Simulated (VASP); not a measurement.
A run of VASP 6.6.1 is set up as follows.

File INCAR:

```
PREC = Accurate ; ENCUT = 500
EDIFF = 1E-7 ; ISMEAR = 0
SIGMA = 0.01 ; LREAL = False
LASPH = True ; NELM = 120
ALGO = Normal ; ISIF = 3
LWAVE = False ; LCHARG = False
GGA = PE ; IBRION = 2
NSW = 100 ; EDIFFG = -0.01
GGA_COMPAT = False ; NELMIN = 4
KPAR = 4
```

File KPOINTS:

```
Automatic mesh
0
Gamma
  12 12 12
```

File POSCAR:

```
AlIn2As3
1.0
   -2.1360521731      2.1360521731      9.0096185435
    2.1360521731     -2.1360521731      9.0096185435
    2.1360521731      2.1360521731     -9.0096185435
Al In As
1 2 3
Direct
    0.0000000000      0.0000000000      0.0000000000
    0.6623826684      0.6623826684      0.0000000000
    0.3376173316      0.3376173316      0.0000000000
    0.4262246306      0.9262246306      0.5000000000
    0.0737753694      0.5737753694      0.5000000000
    0.7500000000      0.2500000000      0.5000000000
```

Potentials or basis: VASP PAW PBE potentials, release 64 (Al, In_d, As).

Launch:

```console
$ cat potpaw_PBE.64/Al/POTCAR potpaw_PBE.64/In_d/POTCAR potpaw_PBE.64/As/POTCAR > POTCAR
$ mpirun -np 4 vasp_std > vasp.out
```

Task: What does it give for the space group after relaxing (to 0.1 Å)?

Result: I-4m2 (No. 119).

Task: Predict the relaxed volume.

Result: 27.40 Å³/atom.

Task: Estimate the relaxed cell.

Result: a = 9.552 Å, b = 9.552 Å, c = 9.552 Å, α = 154.24°, β = 154.24°, γ = 36.75°.

Forces on the atoms (eV/Å):
```
Al   0.000  0.000  0.000
In   0.000  0.000  0.002
In   0.000  0.000 -0.002
As   0.000  0.000 -0.004
As   0.000  0.000  0.004
As   0.000  0.000  0.000
```

Timing: the PBE cell relaxation behind this (6 atoms in its input) needed 36 min on 4 MPI ranks of Intel Xeon 6975P-C (Granite Rapids). The host was shared, so the time is rough.
